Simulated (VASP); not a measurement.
# TiIn2 (Fm-3m) in VASP: single point with PBE

Aim: the single point of TiIn2 with PBE.

Program: VASP 6.6.1. These are calculated values, not measurements. Logs are shortened: lines on timing, memory, paths and dates and some standing lists are left out, and cuts for length are marked.

### 1 The cell of the first run

Symmetry: Fm-3m, No. 225, cubic system. Conventional cell: a = 6.666 Å, b = 6.666 Å, c = 6.666 Å, α = 90.00°, β = 90.00°, γ = 90.00°. Within 3.8 Å of Ti (site symmetry m-3m) lie 8 In at 2.89 Å. In (site symmetry -43m) has 4 Ti at 2.89 Å and 6 In at 3.33 Å within 3.8 Å.

### 2 Single point, PBE

POSCAR

```
TiIn2
1.0
    0.0000000000      3.3327859451      3.3327859451
    3.3327859451      0.0000000000      3.3327859451
    3.3327859451      3.3327859451      0.0000000000
Ti In
1 2
Direct
    0.5000000000      0.5000000000      0.5000000000
    0.2500000000      0.2500000000      0.2500000000
    0.7500000000      0.7500000000      0.7500000000
```

INCAR.step1

```
ALGO     = Normal         # electronic algorithm
EDIFF    = 1E-6           # SCF threshold, eV
ENCUT    = 400            # plane-wave cutoff, eV
GGA      = PE             # functional
GGA_COMPAT= False        
ISIF     = 2              # what is computed and relaxed
ISMEAR   = 0              # smearing method
LASPH    = True           # aspherical terms in the spheres
LCHARG   = True           # write CHGCAR
LMAXMIX  = 4              # l up to which the mixer works
LORBIT   = 11             # projections on sites
LREAL    = False          # projectors in reciprocal space
LWAVE    = False          # write WAVECAR
NBANDS   = 26             # bands
NEDOS    = 2001           # points of the DOS
NELM     = 120            # most SCF steps
PREC     = Accurate       # precision mode
SIGMA    = 0.1            # smearing width, eV
```

KPOINTS.step1

```
k-points
0
Gamma
  12 12 12
```

INCAR.step2

```
ALGO     = Normal         # electronic algorithm
EDIFF    = 1E-6           # SCF threshold, eV
ENCUT    = 400            # plane-wave cutoff, eV
GGA      = PE             # functional
GGA_COMPAT= False        
ICHARG   = 11             # starting density
ISIF     = 2              # what is computed and relaxed
ISMEAR   = -5             # smearing method
LASPH    = True           # aspherical terms in the spheres
LCHARG   = False          # write CHGCAR
LMAXMIX  = 4              # l up to which the mixer works
LORBIT   = 11             # projections on sites
LREAL    = False          # projectors in reciprocal space
LWAVE    = False          # write WAVECAR
NEDOS    = 2001           # points of the DOS
NELM     = 120            # most SCF steps
PREC     = Accurate       # precision mode
SIGMA    = 0.1            # smearing width, eV
```

KPOINTS.step2

```
k-points
0
Gamma
  18 18 18
```

Potentials or basis: VASP PAW PBE potentials, release 64 (Ti_sv, In_d).

Run with:

```console
$ cat potpaw_PBE.64/Ti_sv/POTCAR potpaw_PBE.64/In_d/POTCAR > POTCAR
$ cp INCAR.step1 INCAR
$ cp KPOINTS.step1 KPOINTS
$ mpirun -np 1 vasp_std > vasp.out
$ cp INCAR.step2 INCAR
$ cp KPOINTS.step2 KPOINTS
$ mpirun -np 1 vasp_std > vasp.out
```

OUTCAR:

```text
EDIFF = 1E-6
   ENCUT = 400
   GGA = PE
   ICHARG = 11
   ISIF = 2
   ISMEAR = -5
   LASPH = True
   LORBIT = 11
   LREAL = False
   NELM = 120
   PREC = Accurate

 ion  position               nearest neighbor table
   1  0.500  0.500  0.500-   2 2.89   3 2.89   2 2.89   2 2.89   2 2.89   3 2.89   3 2.89   3 2.89

   2  0.250  0.250  0.250-   1 2.89   1 2.89   1 2.89   1 2.89   3 3.33   3 3.33   3 3.33   3 3.33
                             3 3.33   3 3.33
   3  0.750  0.750  0.750-   1 2.89   1 2.89   1 2.89   1 2.89   2 3.33   2 3.33   2 3.33   2 3.33
                             2 3.33   2 3.33

  LATTYP: Found a face centered cubic cell.
 ALAT       =     6.6655718902

  Lattice vectors:

 A1 = (   0.0000000000,   3.3327859451,   3.3327859451)
 A2 = (   3.3327859451,   0.0000000000,   3.3327859451)
 A3 = (   3.3327859451,   3.3327859451,   0.0000000000)

Analysis of symmetry for initial positions (statically):
=====================================================================
 Subroutine PRICEL returns:
 Original cell was already a primitive cell.

 Routine SETGRP: Setting up the symmetry group for a
 face centered cubic supercell.

 Subroutine GETGRP returns: Found 48 space group operations
 (whereof 48 operations were pure point group operations)
 out of a pool of 48 trial point group operations.

The static configuration has the point symmetry O_h .

Analysis of symmetry for dynamics (positions and initial velocities):
=====================================================================
 Subroutine PRICEL returns:
 Original cell was already a primitive cell.

 Routine SETGRP: Setting up the symmetry group for a
 face centered cubic supercell.

 Subroutine GETGRP returns: Found 48 space group operations
 (whereof 48 operations were pure point group operations)
 out of a pool of 48 trial point group operations.

The dynamic configuration has the point symmetry O_h .

 Subroutine INISYM returns: Found 48 space group operations
 (whereof 48 operations are pure point group operations),
 and found     1 'primitive' translations

----------------------------------------------------------------------------------------

                                     Primitive cell

  volume of cell :      74.0376

  direct lattice vectors                    reciprocal lattice vectors
     0.000000000  3.332785945  3.332785945    -0.150024637  0.150024637  0.150024637
[... 95 lines left out ...]
   NFREE  =      0    steps in history (QN), initial steepest desc. (CG)
   ISIF   =      2    stress and relaxation
   ISYM   =      2    0-nonsym 1-usesym 2-fastsym
   POTIM  = 0.5000    time-step for ionic-motion
   TEBEG  =    0.0;   TEEND  =   0.0 temperature during run
   PSTRESS=    0.0 pullay stress
   NELECT =      38.0000    total number of electrons
   NUPDOWN=      -1.0000    fix difference up-down
   EMIN   =  10.00;   EMAX   =-10.00  energy-range for DOS
   EFERMI =   0.00;   METHOD = LEGACY
   ISMEAR =    -5;   SIGMA  =   0.10  broadening in eV -4-tet -1-fermi 0-gaus
   EFERMI_NEDOS =   21; number of points for ismear=-14 and -15
   IALGO  =     38    algorithm
   IMIX   =      4    mixing-type and parameters
     AMIX     =   0.40;   BMIX     =  1.00
     AMIX_MAG =   1.60;   BMIX_MAG =  1.00
  volume/ion in A,a.u.               =      24.68       166.54
  Fermi-wavevector in a.u.,A,eV,Ry     =   1.310746  2.476951 23.375566  1.718056
  Thomas-Fermi vector in A             =   2.441255
   LORBIT       =     11    0 simple, 1 ext, 2 COOP (PROOUT), +10 PAW based schemes
   GGA     = PE    functional components
   LHFCALC =     F    Hartree Fock is set to
   AEXX    =    0.0000 exact exchange contribution
   IVDW    =     0    specifies the selected vdW correction
   LEPSILON=     F    determine dielectric tensor
   LRPA    =     F    only Hartree local field effects (RPA)
 non-spin polarized calculation
 Fermi weights with tetrahedron method with Bloechl corrections
  energy-cutoff  :      400.00
  volume of cell :       74.04
 maximum number of plane-waves:      1367

 number of electron      37.9999996 magnetization

 Free energy of the ion-electron system (eV)
  ---------------------------------------------------
  ext. energy  EPLUGINS =         0.00000000
  ---------------------------------------------------
  free energy    TOTEN  =       -12.27646073 eV

  energy without entropy =      -12.27646073  energy(sigma->0) =      -12.27646073

 E-fermi :   6.9086     XC(G=0): -10.1594

 val. band max:        6.9415244911   @ k =  -0.3333   0.1111   0.0000
 cond. band min:       6.8964338257   @ k =  -0.3333   0.2222   0.0556
 fundamental gap:     -0.0450906654
 Fermi energy:         6.9086121116

 k-point     1 :       0.0000    0.0000    0.0000
  band No.  band energies     occupation
      1     -50.4688      2.00000
      2     -26.7537      2.00000
      3     -26.7537      2.00000
      4     -26.7537      2.00000
      5      -7.5911      2.00000
      6      -7.5911      2.00000
[... 613 lines left out ...]
     22       8.8871      0.00000
     23       9.5303      0.00000

 [... further k-points ...]

------------------------ aborting loop because EDIFF is reached ----------------------------------------

  FORCE on cell =-STRESS in cart. coord.  units (eV):
  Direction    XX          YY          ZZ          XY          YZ          ZX
  --------------------------------------------------------------------------------------
  -------------------------------------------------------------------------------------
  Total       -0.1415122     -0.1415122     -0.1415122     -0.0000000     -0.0000000      0.0000000
  in kB       -3.0623308     -3.0623308     -3.0623308     -0.0000000     -0.0000000      0.0000000
  external PRESSURE =      -3.0623308 kB  Pullay stress =       0.0000000 kB

 VOLUME and BASIS-vectors are now :
 -----------------------------------------------------------------------------
  energy-cutoff  :      400.00
  volume of cell :       74.04
      direct lattice vectors                 reciprocal lattice vectors
     0.000000000  3.332785945  3.332785945    -0.150024637  0.150024637  0.150024637
     3.332785945  0.000000000  3.332785945     0.150024637 -0.150024637  0.150024637
     3.332785945  3.332785945  0.000000000     0.150024637  0.150024637 -0.150024637

 POSITION                                       TOTAL-FORCE (eV/Angst)
 -----------------------------------------------------------------------------------
      3.33279      3.33279      3.33279         0.000000     -0.000000     -0.000000
      1.66639      1.66639      1.66639        -0.000000      0.000000      0.000000
      4.99918      4.99918      4.99918         0.000000     -0.000000     -0.000000
 -----------------------------------------------------------------------------------
    total drift:                               -0.000000      0.000000      0.000000

  FREE ENERGIE OF THE ION-ELECTRON SYSTEM (eV)
  ---------------------------------------------------
  free  energy   TOTEN  =       -12.2764607337 eV

  energy  without entropy=      -12.2764607337  energy(sigma->0) =      -12.27646073

 total charge

# of ion       s       p       d       tot
------------------------------------------
    1        2.192   6.063   1.923  10.178
    2        0.919   0.716   9.837  11.472
    3        0.919   0.716   9.837  11.472
--------------------------------------------------
tot          4.029   7.495  21.597  33.122
```

OUTCAR.step1:

```text
EDIFF = 1E-6
   ENCUT = 400
   GGA = PE
   ISIF = 2
   ISMEAR = 0
   LASPH = True
   LORBIT = 11
   LREAL = False
   NELM = 120
   PREC = Accurate
[... 924 lines left out ...]
    total drift:                               -0.000000     -0.000000      0.000000

  FREE ENERGIE OF THE ION-ELECTRON SYSTEM (eV)
  ---------------------------------------------------
  free  energy   TOTEN  =       -12.2835468100 eV

  energy  without entropy=      -12.2706828183  energy(sigma->0) =      -12.27711481

 total charge

# of ion       s       p       d       tot
------------------------------------------
    1        2.191   6.063   1.926  10.180
    2        0.919   0.716   9.837  11.471
    3        0.919   0.716   9.837  11.471
--------------------------------------------------
tot          4.029   7.495  21.600  33.123
```

OSZICAR.step1:

```text
N       E                     dE             d eps       ncg     rms          rms(c)
DAV:   1     0.352797920634E+03    0.35280E+03   -0.16989E+04  3776   0.167E+03
DAV:   2     0.228680781038E+02   -0.32993E+03   -0.32503E+03  3768   0.432E+02
DAV:   3    -0.109653044316E+02   -0.33833E+02   -0.33422E+02  5818   0.151E+02
DAV:   4    -0.137453831351E+02   -0.27801E+01   -0.27537E+01  5590   0.342E+01
DAV:   5    -0.139205792359E+02   -0.17520E+00   -0.17512E+00  5178   0.605E+00    0.967E+00
DAV:   6    -0.132357221549E+02    0.68486E+00   -0.24900E+01  4346   0.233E+01    0.828E+00
DAV:   7    -0.123331367463E+02    0.90259E+00   -0.13824E+01  4204   0.181E+01    0.330E+00
DAV:   8    -0.123023142251E+02    0.30823E-01   -0.12549E+00  4096   0.671E+00    0.139E+00
DAV:   9    -0.122829498608E+02    0.19364E-01   -0.29818E-01  4402   0.314E+00    0.552E-01
DAV:  10    -0.122835234967E+02   -0.57364E-03   -0.11828E-02  4874   0.745E-01    0.240E-01
DAV:  11    -0.122836709381E+02   -0.14744E-03   -0.59870E-03  5446   0.451E-01    0.129E-01
DAV:  12    -0.122835404893E+02    0.13045E-03   -0.11409E-03  4464   0.173E-01    0.218E-02
DAV:  13    -0.122835456015E+02   -0.51122E-05   -0.21950E-05  4772   0.289E-02    0.879E-03
DAV:  14    -0.122835469071E+02   -0.13056E-05   -0.28125E-06  3536   0.849E-03    0.172E-03
DAV:  15    -0.122835468100E+02    0.97073E-07   -0.41064E-07  2298   0.404E-03
   1 F= -.12283547E+02 E0= -.12277115E+02  d E =-.128640E-01
```

Wall time 5.8 min (1 thread of Intel Xeon 8259CL, shared host); peak memory 0.33 GiB.

What came out:

- Valence electrons inside the program's atomic spheres: Ti 10.18; In 11.47

Levels at points of the mesh, in eV from the Fermi level:
```tsv
k point	band 15	band 16	band 17	band 18	band 19	band 20	band 21	band 22	band 23
(0.00, 0.00, 0.00)	-8.57	-1.56	-1.56	-1.56	0.10	0.46	0.46	4.48	4.53
(0.50, 0.00, 0.00)	-6.28	-5.79	-1.00	-1.00	-0.05	0.53	0.53	1.43	1.43
(0.50, 0.50, 0.00)	-5.71	-3.95	-3.81	-1.25	-1.25	0.26	0.26	0.49	0.57
```

Caveat: spin-orbit coupling is left out, which moves the levels of the heavy elements.
